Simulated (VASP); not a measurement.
# Sc in VASP: single point with PBE

Aim: the single point of Sc with PBE.

All numbers are computed with VASP 6.6.1; they aren't measurements. Logs are shortened: lines on timing, memory, paths and dates and some standing lists are left out, and cuts for length are marked.

## Step 1: The cell of the first run

The cell holds a slab with vacuum, 4 atoms: a = 3.319 Å, b = 3.319 Å, c = 21.744 Å, α = 90.00°, β = 90.00°, γ = 120.00°.

## Step 2: Single point, PBE

INCAR reads:

```
SYSTEM = Sc
  PREC = Accurate
  ENCUT = 520
  EDIFF = 1E-6
  ISMEAR = 0
  SIGMA = 0.1
  LREAL = .False.
  LASPH = .True.
  NELM = 80
  ALGO = Normal
  ISIF = 2
  LWAVE = .False.
  LCHARG = .False.
  LDIPOL = .True.
  IDIPOL = 3
  DIPOL = 0.5 0.5 0.500
  GGA = PE
  NBANDS = 30
```

KPOINTS reads:

```
regular mesh
0
Gamma
  9 9 1
  0 0 0
```

POSCAR reads:

```
Sc
1.0
    3.3194739895      0.0000000000      0.0000000000
   -1.6597369948      2.8747488021      0.0000000000
    0.0000000000      0.0000000000     21.7439328625
Sc
4
Direct
    0.6666666667      0.3333333333      0.3219288822
    0.3333333333      0.6666666667      0.4406429607
    0.6666666667      0.3333333333      0.5605012452
    0.3333333333      0.6666666667      0.6753662550
```

Potentials or basis: VASP PAW PBE potentials, release 64 (Sc_sv).

Launch:

```sh
cat potpaw_PBE.64/Sc_sv/POTCAR > POTCAR
mpirun -np 1 vasp_std > vasp.out
```

OUTCAR:

```text
SYSTEM = Sc
   PREC = Accurate
   ENCUT = 520
   EDIFF = 1E-6
   ISMEAR = 0
   LREAL = .False.
   LASPH = .True.
   NELM = 80
   ISIF = 2
   GGA = PE

 ion  position               nearest neighbor table
   1  0.667  0.333  0.322-   2 3.21   2 3.21   2 3.21
   2  0.333  0.667  0.441-   1 3.21   1 3.21   1 3.21   3 3.23   3 3.23   3 3.23
   3  0.667  0.333  0.561-   4 3.15   4 3.15   4 3.15   2 3.23   2 3.23   2 3.23
   4  0.333  0.667  0.675-   3 3.15   3 3.15   3 3.15

  LATTYP: Found a hexagonal cell.
 ALAT       =     3.3194739895
 C/A-ratio  =     6.5504151957

  Lattice vectors:

 A1 = (   3.3194739895,   0.0000000000,   0.0000000000)
 A2 = (  -1.6597369948,   2.8747488021,   0.0000000000)
 A3 = (   0.0000000000,   0.0000000000,  21.7439328625)

Analysis of symmetry for initial positions (statically):
=====================================================================
 Subroutine PRICEL returns:
 Original cell was already a primitive cell.

 Routine SETGRP: Setting up the symmetry group for a
 hexagonal supercell.

 Subroutine GETGRP returns: Found  6 space group operations
 (whereof  6 operations were pure point group operations)
 out of a pool of 24 trial point group operations.

The static configuration has the point symmetry C_3v.

Analysis of symmetry for dynamics (positions and initial velocities):
=====================================================================
 Subroutine PRICEL returns:
 Original cell was already a primitive cell.

 Routine SETGRP: Setting up the symmetry group for a
 hexagonal supercell.

 Subroutine GETGRP returns: Found  6 space group operations
 (whereof  6 operations were pure point group operations)
 out of a pool of 24 trial point group operations.

The dynamic configuration has the point symmetry C_3v.

 Subroutine INISYM returns: Found  6 space group operations
 (whereof  6 operations are pure point group operations),
 and found     1 'primitive' translations

----------------------------------------------------------------------------------------

                                     Primitive cell

  volume of cell :     207.4948

  direct lattice vectors                    reciprocal lattice vectors
     3.319473990  0.000000000  0.000000000     0.301252549  0.173928240  0.000000000
    -1.659736995  2.874748802  0.000000000     0.000000000  0.347856480  0.000000000
     0.000000000  0.000000000 21.743932862     0.000000000  0.000000000  0.045989840

  length of vectors
     3.319473990  3.319473990 21.743932862     0.347856480  0.347856480  0.045989840

  position of ions in fractional coordinates (direct lattice)
     0.666666667  0.333333333  0.321928882
     0.333333333  0.666666667  0.440642961
     0.666666667  0.333333333  0.560501245
     0.333333333  0.666666667  0.675366255

  ion indices of the primitive-cell ions
   primitive index   ion index
                 1           1
                 2           2
                 3           3
                 4           4

----------------------------------------------------------------------------------------

 KPOINTS: regular mesh

Automatic generation of k-mesh.
 Grid dimensions read from file:
 generate k-points for:    9    9    1

 Generating k-lattice:

  Cartesian coordinates                     Fractional coordinates (reciprocal lattice)
     0.033472505  0.019325360  0.000000000     0.111111111  0.000000000  0.000000000
     0.000000000  0.038650720  0.000000000     0.000000000  0.111111111  0.000000000
     0.000000000  0.000000000  0.045989840     0.000000000  0.000000000  1.000000000

  Length of vectors
     0.038650720  0.038650720  0.045989840

  Shift w.r.t. Gamma in fractional coordinates (k-lattice)
     0.000000000  0.000000000  0.000000000

 Subroutine IBZKPT returns following result:
 ===========================================

 Found     12 irreducible k-points:

 Following reciprocal coordinates:
            Coordinates               Weight
  0.000000  0.000000  0.000000      1.000000
  0.111111  0.000000  0.000000      6.000000
  0.222222  0.000000  0.000000      6.000000
  0.333333  0.000000  0.000000      6.000000
  0.444444  0.000000  0.000000      6.000000
  0.111111  0.111111  0.000000      6.000000
  0.222222  0.111111  0.000000     12.000000
  0.333333  0.111111  0.000000     12.000000
  0.444444  0.111111  0.000000      6.000000
  0.222222  0.222222  0.000000      6.000000
  0.333333  0.222222  0.000000     12.000000
  0.333333  0.333333  0.000000      2.000000
   k-points           NKPTS =     12   k-points in BZ     NKDIM =     12   number of bands    NBANDS=     30
   number of dos      NEDOS =    301   number of ions     NIONS =      4
   total plane-waves  NPLWV = 127008
   dimension x,y,z NGX =    28 NGY =   28 NGZ =  162
   dimension x,y,z NGXF=    56 NGYF=   56 NGZF=  324
   ions per type =               4
   NGX,Y,Z   is equivalent  to a cutoff of  14.02, 14.02, 12.39 a.u.
   NGXF,Y,Z  is equivalent  to a cutoff of  28.05, 28.05, 24.77 a.u.
 SYSTEM =  Sc
   PREC   = accura    normal or accurate (medium, high low for compatibility)
   ISTART =      0    job   : 0-new  1-cont  2-samecut
   ICHARG =      2    charge: 1-file 2-atom 10-const
   ISPIN  =      1    spin polarized calculation?
   LNONCOLLINEAR =      F non collinear calculations
   LSORBIT =      F    spin-orbit coupling
   LASPH  =      T    aspherical Exc in radial PAW
   ENCUT  =  520.0 eV  38.22 Ry    6.18 a.u.   6.17  6.17 40.43*2*pi/ulx,y,z
   NELM   =     80;   NELMIN=  2; NELMDL= -5     # of ELM steps
   EDIFF  = 0.1E-05   stopping-criterion for ELM
   LREAL  =      F    real-space projection
   EDIFFG = 0.1E-04   stopping-criterion for IOM
   NSW    =      0    number of steps for IOM
   IBRION =     -1    ionic relax: 0-MD 1-quasi-New 2-CG
   NFREE  =      0    steps in history (QN), initial steepest desc. (CG)
   ISIF   =      2    stress and relaxation
   ISYM   =      2    0-nonsym 1-usesym 2-fastsym
   POTIM  = 0.5000    time-step for ionic-motion
   TEBEG  =    0.0;   TEEND  =   0.0 temperature during run
   PSTRESS=    0.0 pullay stress
   NELECT =      44.0000    total number of electrons
   NUPDOWN=      -1.0000    fix difference up-down
   EMIN   =  10.00;   EMAX   =-10.00  energy-range for DOS
   EFERMI =   0.00;   METHOD = LEGACY
   ISMEAR =     0;   SIGMA  =   0.10  broadening in eV -4-tet -1-fermi 0-gaus
   EFERMI_NEDOS =   21; number of points for ismear=-14 and -15
   IALGO  =     38    algorithm
   IMIX   =      4    mixing-type and parameters
     AMIX     =   0.40;   BMIX     =  1.00
     AMIX_MAG =   1.60;   BMIX_MAG =  1.00
  volume/ion in A,a.u.               =      51.87       350.06
  Fermi-wavevector in a.u.,A,eV,Ry     =   0.976240  1.844826 12.966960  0.953045
  Thomas-Fermi vector in A             =   2.106843
   LORBIT       =      0    0 simple, 1 ext, 2 COOP (PROOUT), +10 PAW based schemes
   GGA     = PE    functional components
   LHFCALC =     F    Hartree Fock is set to
   AEXX    =    0.0000 exact exchange contribution
   IVDW    =     0    specifies the selected vdW correction
   LEPSILON=     F    determine dielectric tensor
   LRPA    =     F    only Hartree local field effects (RPA)
 non-spin polarized calculation
 Gauss-broadening in eV      SIGMA  =   0.10
  energy-cutoff  :      520.00
  volume of cell :      207.49
 maximum number of plane-waves:      5616
 NGX is ok and might be reduce to    28

 dipolmoment           0.000000      0.000000      0.003637 electrons x Angstroem

 number of electron      43.9999996 magnetization

 dipolmoment           0.000000      0.000000     -0.003089 electrons x Angstroem

 Free energy of the ion-electron system (eV)
  ---------------------------------------------------
  ext. energy  EPLUGINS =         0.00000000
  ---------------------------------------------------
  free energy    TOTEN  =       -23.51306800 eV

  energy without entropy =      -23.45455897  energy(sigma->0) =      -23.48381349

 E-fermi :   0.1054     XC(G=0):  -5.5684

 val. band max:        0.0788402269   @ k =   0.3333   0.1111   0.0000
 cond. band min:       0.1189524023   @ k =   0.3333   0.2222   0.0000
 fundamental gap:      0.0401121754
 Fermi energy:         0.1054249736

 k-point     1 :       0.0000    0.0000    0.0000
  band No.  band energies     occupation
      1     -49.7313      2.00000
      2     -49.6577      2.00000
      3     -49.2256      2.00000
      4     -49.1353      2.00000
      5     -28.4420      2.00000
      6     -28.3791      2.00000
[... 22 lines left out ...]
     29       1.6838      0.00000
     30       1.6842      0.00000

 k-point     2 :       0.1111    0.0000    0.0000
  band No.  band energies     occupation
      1     -49.7276      2.00000
      2     -49.6539      2.00000
      3     -49.2216      2.00000
      4     -49.1320      2.00000
      5     -28.4363      2.00000
      6     -28.3731      2.00000
[... 22 lines left out ...]
     29       1.6797      0.00000
     30       1.8222      0.00000

 k-point     3 :       0.2222    0.0000    0.0000
  band No.  band energies     occupation
      1     -49.7180      2.00000
      2     -49.6442      2.00000
      3     -49.2115      2.00000
      4     -49.1236      2.00000
      5     -28.4222      2.00000
      6     -28.3582      2.00000
[... 22 lines left out ...]
     29       1.8600      0.00000
     30       1.9821      0.00000

 k-point     4 :       0.3333    0.0000    0.0000
  band No.  band energies     occupation
      1     -49.7072      2.00000
      2     -49.6332      2.00000
      3     -49.2000      2.00000
      4     -49.1141      2.00000
      5     -28.4079      2.00000
      6     -28.3893      2.00000
[... 220 lines left out ...]
     29       1.5466      0.00000
     30       1.9167      0.00000

 k-point    11 :       0.3333    0.2222    0.0000
  band No.  band energies     occupation
      1     -49.6970      2.00000
      2     -49.6228      2.00000
      3     -49.1892      2.00000
      4     -49.1051      2.00000
      5     -28.4142      2.00000
      6     -28.3918      2.00000
[... 22 lines left out ...]
     29       1.2314      0.00000
     30       2.1370      0.00000

 k-point    12 :       0.3333    0.3333    0.0000
  band No.  band energies     occupation
      1     -49.6951      2.00000
      2     -49.6209      2.00000
      3     -49.1872      2.00000
      4     -49.1035      2.00000
      5     -28.3889      2.00000
      6     -28.3789      2.00000
[... 22 lines left out ...]
     29       0.9592      0.00000
     30       2.2907      0.00000

------------------------ aborting loop because EDIFF is reached ----------------------------------------

 vacuum level on the upper side and lower side of the slab       (xc-potential included)        -0.369        -0.310

  FORCE on cell =-STRESS in cart. coord.  units (eV):
  Direction    XX          YY          ZZ          XY          YZ          ZX
  --------------------------------------------------------------------------------------
  -------------------------------------------------------------------------------------
  Total       -0.8096027     -0.8096027     -0.4243514      0.0000000     -0.0000000     -0.0000000
  in kB       -6.2513708     -6.2513708     -3.2766414      0.0000000     -0.0000000     -0.0000000
  external PRESSURE =      -5.2597944 kB  Pullay stress =       0.0000000 kB

 VOLUME and BASIS-vectors are now :
 -----------------------------------------------------------------------------
  energy-cutoff  :      520.00
  volume of cell :      207.49
      direct lattice vectors                 reciprocal lattice vectors
     3.319473990  0.000000000  0.000000000     0.301252549  0.173928240  0.000000000
    -1.659736995  2.874748802  0.000000000     0.000000000  0.347856480  0.000000000
     0.000000000  0.000000000 21.743932862     0.000000000  0.000000000  0.045989840

 POSITION                                       TOTAL-FORCE (eV/Angst)
 -----------------------------------------------------------------------------------
      1.65974      0.95825      7.00000        -0.000000      0.000000      0.151275
     -0.00000      1.91650      9.58131         0.000000     -0.000000     -0.141203
      1.65974      0.95825     12.18750         0.000000     -0.000000     -0.023902
     -0.00000      1.91650     14.68512         0.000000     -0.000000      0.013829
 -----------------------------------------------------------------------------------
    total drift:                                0.000000      0.000000      0.000990

  FREE ENERGIE OF THE ION-ELECTRON SYSTEM (eV)
  ---------------------------------------------------
  free  energy   TOTEN  =       -23.5130679995 eV

  energy  without entropy=      -23.4545589726  energy(sigma->0) =      -23.48381349

 vacuum level on the upper side and lower side of the slab         3.253         3.307
```

It took 4 min on 1 thread of Intel Xeon (Emerald Rapids), shared host; peak memory 0.36 GiB.

Results:

| Property | Result |
| --- | --- |
| Free energy | -23.5131 eV |
| Largest force | 0.151 eV/Å |
| Band gap on the k mesh | zero (bands 22 and 23 overlap by 0.23 eV) |

Forces on the atoms (eV/Å):
```
Sc   0.000  0.000  0.151
Sc   0.000  0.000 -0.141
Sc   0.000  0.000 -0.024
Sc   0.000  0.000  0.014
```

Levels at points of the mesh, in eV from the Fermi level:
| k point | band 18 | band 19 | band 20 | band 21 | band 22 | band 23 | band 24 | band 25 | band 26 | band 27 |
| --- | --- | --- | --- | --- | --- | --- | --- | --- | --- | --- |
| (0.00, 0.00, 0.00) | -4.14 | -3.07 | -2.00 | 0.04 | 0.08 | 0.66 | 1.15 | 1.34 | 1.34 | 1.40 |

The gap in the log of VASP goes by the Fermi energy; the results here count the filled bands.